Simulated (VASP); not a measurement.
# RuWO4 (P1) in VASP: single point with PBE

Aim: the single point of RuWO4 with PBE.

Program: VASP 6.6.1. These are calculated values, not measurements. Logs are shortened: lines on timing, memory, paths and dates and some standing lists are left out, and cuts for length are marked.

## (1) The cell of the first run

The typed cell holds 24 atoms: a = 6.850 Å, b = 6.831 Å, c = 7.469 Å, α = 117.23°, β = 117.31°, γ = 89.97°.

## (2) Single point, PBE

INCAR

```
SYSTEM = RuWO4
PREC     = Accurate       ! precision mode
ENCUT    = 700            ! plane-wave cutoff, eV
EDIFF    = 1E-6           ! SCF threshold, eV
ISMEAR   = 0              ! smearing method
SIGMA    = 0.1            ! smearing width, eV
LREAL    = Auto         
LASPH    = .True.         ! aspherical terms in the spheres
NELM     = 120            ! most SCF steps
ALGO     = Normal         ! electronic algorithm
ISIF     = 2              ! what is computed and relaxed
LWAVE    = .False.        ! write WAVECAR
LCHARG   = .True.         ! write CHGCAR
GGA      = PE             ! functional
LELF     = .True.         ! ELF
LVHAR    = .True.       
ISYM     = 0            
NBANDS   = 126            ! bands
GGA_COMPAT= .False.
```

KPOINTS

```
Automatic mesh
0
Gamma
  2 2 2
  0.5 0.5 0.5
```

POSCAR

```
RuWO4
1.0
    4.8427051535     -4.8449856963      0.0000587025
   -4.8289996260     -4.8312801688      0.0002213148
   -0.0067470658      4.8383149438     -5.6904691423
O Ru W
16 4 4
Direct
    0.7517276403      0.4546222704      0.5024193189
    0.4952395527      0.2094612403      0.9893973702
    0.2480069604      0.9435520432      0.4950847883
    1.0021227597      0.7221188064      1.0033609059
    0.7521244491      0.0472986656      0.5023694527
    0.4956645147      0.7794880999      0.9894246678
    0.2485563125      0.5510549763      0.4950934993
    0.0029559740      0.2807235787      0.0033493675
    0.9115816000      0.1262679295      0.2521480723
    0.6722128456      0.8806865021      0.7613494533
    0.4027389364      0.6235289745      0.2469365903
    0.1718966413      0.3687393628      0.7374440899
    0.3421808835      0.1254716330      0.2522250543
    0.0906551854      0.8801634722      0.7613173477
    0.8456316108      0.6227796289      0.2467363094
    0.5671263790      0.3682614406      0.7375037510
    0.7489830749      0.7480943492      0.4966865411
    0.5021774069      0.5012778486      0.0030309504
    0.6219947261      0.1210042734      0.2424451788
    0.8803683456      0.3793244379      0.7591826418
    0.2455588066      0.2445129747      0.4895448275
    1.0122370259      0.0111634290      0.0228719562
    0.3918717379      0.8909073389      0.7823013234
    0.1116428465      0.6106859501      0.2218946297
```

Potentials or basis: VASP PAW PBE potentials, release 64 (O, Ru_sv, W_sv).

On the command line:

```console
cat potpaw_PBE.64/O/POTCAR potpaw_PBE.64/Ru_sv/POTCAR potpaw_PBE.64/W_sv/POTCAR > POTCAR
mpirun -np 1 vasp_std > vasp.out
```

OUTCAR:

```text
SYSTEM = RuWO4
   PREC = Accurate
   ENCUT = 700
   EDIFF = 1E-6
   ISMEAR = 0
   LREAL = Auto
   LASPH = .True.
   NELM = 120
   ISIF = 2
   GGA = PE
   ISYM = 0

 ion  position               nearest neighbor table
   1  0.752  0.455  0.502-  20 2.02  17 2.02  19 2.03
   2  0.495  0.209  0.989-  23 1.88  18 1.95  19 2.06
   3  0.248  0.944  0.495-  24 2.05  21 2.07  23 2.11
   4  0.002  0.722  0.003-  22 1.91  24 1.95  20 2.05
   5  0.752  0.047  0.502-  20 2.02  17 2.02  19 2.03
   6  0.496  0.779  0.989-  23 1.88  18 1.95  19 2.06
[... 8 lines left out ...]
  15  0.846  0.623  0.247-  24 1.91  18 2.06  17 2.08
  16  0.567  0.368  0.738-  21 1.96  18 2.03  20 2.08
  17  0.749  0.748  0.497-   1 2.02   5 2.02  11 2.08  10 2.08  14 2.08  15 2.08  22 2.99
  18  0.502  0.501  0.003-   2 1.95   6 1.95  12 2.03  16 2.03  11 2.06  15 2.06  21 2.92
  19  0.622  0.121  0.242-  13 1.95   9 1.95   1 2.03   5 2.03   6 2.06   2 2.06  23 2.62
  20  0.880  0.379  0.759-   5 2.02   1 2.02   8 2.05   4 2.05  12 2.08  16 2.08  24 2.63
  21  0.246  0.245  0.490-  12 1.96  16 1.96  13 2.00   9 2.00   3 2.07   7 2.08  22 2.66  18 2.92

  22  0.012  0.011  0.023-   4 1.91   8 1.91   9 1.97  13 1.97  14 2.07  10 2.07  21 2.66  17 2.99

  23  0.392  0.891  0.782-   2 1.88   6 1.88  14 2.00  10 2.00   7 2.11   3 2.11  19 2.62  24 3.19

  24  0.112  0.611  0.222-  15 1.91  11 1.91   8 1.95   4 1.95   7 2.05   3 2.05  20 2.63  23 3.19

IMPORTANT INFORMATION: All symmetrisations will be switched off!
NOSYMM: (Re-)initialisation of all symmetry stuff for point group C_1.

----------------------------------------------------------------------------------------

                                     Primitive cell

  volume of cell :     266.2670

  direct lattice vectors                    reciprocal lattice vectors
     4.842705153 -4.844985696  0.000058703     0.103246666 -0.103201955 -0.087869763
    -4.828999626 -4.831280169  0.000221315    -0.103542526 -0.103494853 -0.087873613
    -0.006747066  4.838314944 -5.690469142    -0.000002962 -0.000005090 -0.175736759

  length of vectors
     6.850232084  6.830849545  7.469322331     0.170386657  0.170745457  0.175736759

  position of ions in fractional coordinates (direct lattice)
     0.751727640  0.454622270  0.502419319
     0.495239553  0.209461240  0.989397370
     0.248006960  0.943552043  0.495084788
     0.002122760  0.722118806  0.003360906
     0.752124449  0.047298666  0.502369453
     0.495664515  0.779488100  0.989424668
[... 16 lines left out ...]
     0.391871738  0.890907339  0.782301323
     0.111642846  0.610685950  0.221894630

  ion indices of the primitive-cell ions
   primitive index   ion index
                 1           1
                 2           2
                 3           3
                 4           4
                 5           5
                 6           6
[... 16 lines left out ...]
                23          23
                24          24

----------------------------------------------------------------------------------------

 KPOINTS: Automatic mesh

Automatic generation of k-mesh.
 Grid dimensions read from file:
 generate k-points for:    2    2    2

 Generating k-lattice:

  Cartesian coordinates                     Fractional coordinates (reciprocal lattice)
     0.051623333 -0.051600978 -0.043934881     0.500000000 -0.000000000  0.000000000
    -0.051771263 -0.051747426 -0.043936807     0.000000000  0.500000000  0.000000000
    -0.000001481 -0.000002545 -0.087868380     0.000000000  0.000000000  0.500000000

  Length of vectors
     0.085193328  0.085372728  0.087868380

  Shift w.r.t. Gamma in fractional coordinates (k-lattice)
     0.500000000  0.500000000  0.500000000

 Subroutine IBZKPT returns following result:
 ===========================================

 Found      4 irreducible k-points:

 Following reciprocal coordinates:
            Coordinates               Weight
  0.250000  0.250000  0.250000      2.000000
 -0.250000  0.250000  0.250000      2.000000
  0.250000 -0.250000  0.250000      2.000000
 -0.250000 -0.250000  0.250000      2.000000
   k-points           NKPTS =      4   k-points in BZ     NKDIM =      4   number of bands    NBANDS=    126
   number of dos      NEDOS =    301   number of ions     NIONS =     24
   total plane-waves  NPLWV = 230400
   dimension x,y,z NGX =    60 NGY =   60 NGZ =   64
   dimension x,y,z NGXF=   120 NGYF=  120 NGZF=  128
   ions per type =              16   4   4
   NGX,Y,Z   is equivalent  to a cutoff of  14.56, 14.60, 14.24 a.u.
   NGXF,Y,Z  is equivalent  to a cutoff of  29.12, 29.21, 28.49 a.u.
 SYSTEM =  RuWO4
   PREC   = accura    normal or accurate (medium, high low for compatibility)
   ISTART =      0    job   : 0-new  1-cont  2-samecut
   ICHARG =      2    charge: 1-file 2-atom 10-const
   ISPIN  =      1    spin polarized calculation?
   LNONCOLLINEAR =      F non collinear calculations
   LSORBIT =      F    spin-orbit coupling
   LASPH  =      T    aspherical Exc in radial PAW
   ENCUT  =  700.0 eV  51.45 Ry    7.17 a.u.  14.78 14.74 16.11*2*pi/ulx,y,z
   NELM   =    120;   NELMIN=  2; NELMDL= -5     # of ELM steps
   EDIFF  = 0.1E-05   stopping-criterion for ELM
   LREAL  =      T    real-space projection
   EDIFFG = 0.1E-04   stopping-criterion for IOM
   NSW    =      0    number of steps for IOM
   IBRION =     -1    ionic relax: 0-MD 1-quasi-New 2-CG
   NFREE  =      0    steps in history (QN), initial steepest desc. (CG)
   ISIF   =      2    stress and relaxation
   ISYM   =      0    0-nonsym 1-usesym 2-fastsym
   POTIM  = 0.5000    time-step for ionic-motion
   TEBEG  =    0.0;   TEEND  =   0.0 temperature during run
   PSTRESS=    0.0 pullay stress
   NELECT =     216.0000    total number of electrons
   NUPDOWN=      -1.0000    fix difference up-down
   EMIN   =  10.00;   EMAX   =-10.00  energy-range for DOS
   EFERMI =   0.00;   METHOD = LEGACY
   ISMEAR =     0;   SIGMA  =   0.10  broadening in eV -4-tet -1-fermi 0-gaus
   EFERMI_NEDOS =   21; number of points for ismear=-14 and -15
   IALGO  =     38    algorithm
   IMIX   =      4    mixing-type and parameters
     AMIX     =   0.40;   BMIX     =  1.00
     AMIX_MAG =   1.60;   BMIX_MAG =  1.00
  volume/ion in A,a.u.               =      11.09        74.87
  Fermi-wavevector in a.u.,A,eV,Ry     =   1.526817  2.885266 31.717493  2.331170
  Thomas-Fermi vector in A             =   2.634798
   LORBIT       =      0    0 simple, 1 ext, 2 COOP (PROOUT), +10 PAW based schemes
   GGA     = PE    functional components
   LHFCALC =     F    Hartree Fock is set to
   AEXX    =    0.0000 exact exchange contribution
   IVDW    =     0    specifies the selected vdW correction
   LEPSILON=     F    determine dielectric tensor
   LRPA    =     F    only Hartree local field effects (RPA)
 non-spin polarized calculation
 Gauss-broadening in eV      SIGMA  =   0.10
  energy-cutoff  :      700.00
  volume of cell :      266.27
 maximum number of plane-waves:     11213
   NGX = 29   NGY = 29   NGZ = 33

 number of electron     216.0000008 magnetization

 Free energy of the ion-electron system (eV)
  ---------------------------------------------------
  ext. energy  EPLUGINS =         0.00000000
  ---------------------------------------------------
  free energy    TOTEN  =      -205.16828254 eV

  energy without entropy =     -205.11607426  energy(sigma->0) =     -205.14217840

 E-fermi :   7.6198     XC(G=0): -11.7936

 val. band max:        7.5685314347   @ k =  -0.2500   0.2500   0.2500
 cond. band min:       7.6981448592   @ k =   0.2500   0.2500   0.2500
 fundamental gap:      0.1296134245
 Fermi energy:         7.6198468597

 k-point     1 :       0.2500    0.2500    0.2500
  band No.  band energies     occupation
      1     -68.6533      2.00000
      2     -68.6258      2.00000
      3     -68.2024      2.00000
      4     -68.1173      2.00000
      5     -66.1592      2.00000
      6     -66.0132      2.00000
[... 112 lines left out ...]
    119       9.5306      0.00000
    120       9.6830      0.00000

 k-point     2 :      -0.2500    0.2500    0.2500
  band No.  band energies     occupation
      1     -68.6533      2.00000
      2     -68.6258      2.00000
      3     -68.2024      2.00000
      4     -68.1173      2.00000
      5     -66.1592      2.00000
      6     -66.0131      2.00000
[... 112 lines left out ...]
    119       9.4105      0.00000
    120       9.6504      0.00000

 k-point     3 :       0.2500   -0.2500    0.2500
  band No.  band energies     occupation
      1     -68.6533      2.00000
      2     -68.6258      2.00000
      3     -68.2024      2.00000
      4     -68.1173      2.00000
      5     -66.1592      2.00000
      6     -66.0131      2.00000
[... 112 lines left out ...]
    119       9.4098      0.00000
    120       9.6499      0.00000

 k-point     4 :      -0.2500   -0.2500    0.2500
  band No.  band energies     occupation
      1     -68.6533      2.00000
      2     -68.6258      2.00000
      3     -68.2024      2.00000
      4     -68.1173      2.00000
      5     -66.1592      2.00000
      6     -66.0131      2.00000
[... 112 lines left out ...]
    119       9.4480      0.00000
    120       9.6931      0.00000
 [bands above 120 left out]

------------------------ aborting loop because EDIFF is reached ----------------------------------------

  FORCE on cell =-STRESS in cart. coord.  units (eV):
  Direction    XX          YY          ZZ          XY          YZ          ZX
  --------------------------------------------------------------------------------------
  -------------------------------------------------------------------------------------
  Total        1.1640948      1.1627567      1.4604657     -0.0957820      0.0156230      0.0078758
  in kB        7.0045719      6.9965203      8.7878895     -0.5763377      0.0940065      0.0473900
  external PRESSURE =       7.5963272 kB  Pullay stress =       0.0000000 kB

 VOLUME and BASIS-vectors are now :
 -----------------------------------------------------------------------------
  energy-cutoff  :      700.00
  volume of cell :      266.27
      direct lattice vectors                 reciprocal lattice vectors
     4.842705153 -4.844985696  0.000058703     0.103246666 -0.103201955 -0.087869763
    -4.828999626 -4.831280169  0.000221315    -0.103542526 -0.103494853 -0.087873613
    -0.006747066  4.838314944 -5.690469142    -0.000002962 -0.000005090 -0.175736759

 POSITION                                       TOTAL-FORCE (eV/Angst)
 -----------------------------------------------------------------------------------
      1.44163     -3.40765     -2.85886        -0.008595     -0.011429      0.007711
      1.38014      1.37562     -5.63006        -0.140751     -0.142935     -0.139728
     -3.35873     -3.36478     -2.81704        -0.001438     -0.005564     -0.017906
     -3.47685     -3.48278     -0.01897         0.033889      0.037648      0.094487
      3.41052     -1.44192     -2.85866         0.010251      0.012743      0.002112
     -1.37047     -1.38026     -5.63009         0.138901      0.139992     -0.137601
[... 16 lines left out ...]
     -2.40975     -2.41782     -4.45144         0.002594      0.000470      0.214121
     -2.40985     -2.41771     -1.26254        -0.003199      0.001472     -0.063714
 -----------------------------------------------------------------------------------
    total drift:                                0.000661      0.011146      0.013940

  FREE ENERGIE OF THE ION-ELECTRON SYSTEM (eV)
  ---------------------------------------------------
  free  energy   TOTEN  =      -205.1682825416 eV

  energy  without entropy=     -205.1160742630  energy(sigma->0) =     -205.14217840
```

Run time: 10 min. Hardware: 1 thread of AMD EPYC 7R43 (Zen 3), shared host; peak memory 0.54 GiB.

What came out:

| Item | Value |
| --- | --- |
| Free energy | -205.1683 eV |
| Pressure | 0.8 GPa |
| Largest force | 0.244 eV/Å |
| Band gap on the k mesh | 0.13 eV (least direct gap 0.14 eV) |

Forces on the atoms (eV/Å):
```
O   -0.009 -0.011  0.008
O   -0.141 -0.143 -0.140
O   -0.001 -0.006 -0.018
O    0.034  0.038  0.094
O    0.010  0.013  0.002
O    0.139  0.140 -0.138
O    0.005 -0.001 -0.018
O   -0.035 -0.029  0.094
O   -0.149  0.149 -0.022
O    0.042 -0.041  0.063
O    0.113 -0.114 -0.002
O   -0.082  0.085 -0.104
O    0.151 -0.151 -0.015
O   -0.047  0.043  0.062
O   -0.110  0.111 -0.009
O    0.078 -0.078 -0.106
Ru   0.003 -0.004  0.011
Ru   0.005 -0.004 -0.020
Ru   0.000 -0.001 -0.028
Ru  -0.002 -0.002  0.001
W    0.002  0.003  0.009
W   -0.006  0.002  0.124
W    0.003  0.000  0.214
W   -0.003  0.001 -0.064
```

Levels at points of the mesh, in eV from the valence-band top:
```tsv
k point	band 106	band 107	band 108	band 109	band 110	band 111
(0.25, 0.25, 0.25)	-0.36	-0.21	-0.16	0.13	0.41	0.60
```

Caveat: spin-orbit coupling is left out, which moves the levels of the heavy elements; a shifted mesh leaves out Γ, where band edges can lie. A k mesh can miss the band edges.
